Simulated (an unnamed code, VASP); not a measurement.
## YAl3N4 in VASP and in the unnamed code

```
Y Al N
1.0
     3.07163   -4.28696    0.00000
     3.07163    4.28696    0.00000
     0.00000    0.00000    3.08278
Y Al N
1 3 4
Direct
  0.00000 0.00000 0.00000
  0.00000 0.50000 0.50000
  0.50000 0.00000 0.50000
  0.50000 0.50000 0.00000
  0.73475 0.26525 0.00000
  0.72525 0.72525 0.50000
  0.27475 0.27475 0.50000
  0.26525 0.73475 0.00000
```

Alike in both runs: functional PBE; k mesh 4 × 4 × 6; occupations gaussian, width 0.1 eV; no spin polarisation.

The unnamed code relaxed the structure, and its values are those at the end. VASP's run is a single point on that final structure, the one shown.

```csv
,VASP,unnamed code
version,VASP 6.6.1,unnamed code
potentials or method,"VASP PAW PBE potentials, release 64 (Y_sv, Al, N)","scalar-relativistic, plane waves, PAW"
plane-wave cutoff (eV),520,420
valence electrons in the cell,40,40
```

VASP gave:

| Item | Value |
| --- | --- |
| gap on the k mesh at the Fermi level (eV) | 1.75 |
| least direct gap on the mesh (eV) | 1.75 |
| pressure (GPa) | -0.3 |

What did the unnamed code give for the same quantities?

gap on the k mesh at the Fermi level (eV): 1.75; least direct gap on the mesh (eV): 1.75; pressure (GPa): 0.0.

With one functional, cell and mesh, what is left measures potentials, basis and numerics.

Time and hardware:

- unnamed code: 47 s of wall time on 1 thread of an Intel Xeon Platinum 8259CL (Skylake/Cascade Lake), started by `dft run input.yaml --threads 1 --pin off --max-ram 2560MiB --backend cpu --events-out ev --progress --plain --runs-dir out`.

Each time is that of a single run on a shared host, so it is rough. The unnamed code's time covers its whole relaxation, of 9 steps. The unnamed code was a development build. These times show the scale of the cost.
